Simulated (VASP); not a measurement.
The system is FeIBr, a slab with vacuum.

```xyz
3
Lattice="3.7342 0.0000 0.0000 -1.8671 3.2339 0.0000 0.0000 0.0000 30.0401" Properties=species:S:1:pos:R:3 pbc="T T T"
Fe    0.0000    0.0000    9.0306
Br    0.0000    2.1559   10.3657
I     1.8671    1.0780    7.6037
```

Base run:

```yaml
Program: VASP 6.6.1
Functional: r2SCAN
Potentials_or_basis: VASP PAW PBE potentials, release 64 (Fe, Br, I)
Cutoff: 520 eV
k_mesh: 12 × 12 × 1
Occupations: gaussian, width 0.01 eV
Spin: no spin polarisation
```

Its results: band gap on the k mesh 1.47 eV (least direct gap 1.54 eV); largest force 0.017 eV/Å.

Task: The run is repeated on the same cell with these changes: functional from r2SCAN to PBE. What comes out?

Result: Band gap on the k mesh 0.68 eV (least direct gap 0.73 eV); largest force 0.416 eV/Å.

Caveats: spin-orbit coupling is left out, which moves the levels of the heavy elements; the PAW data sets were made with another functional, which shifts forces and pressure a little (at least some runs).

A k mesh can miss the band edges.

Wall-clock times with 3 atoms in the input: PBE single point, 3.6 min; r2SCAN single point, 12 min. They ran on one MPI rank of Intel Xeon Platinum 8259CL (Skylake/Cascade Lake). Launch command: `mpirun -np 1 vasp_std > vasp.out`. The times give a sense of scale, and aren't a controlled comparison. The hosts were shared, so the times are rough.
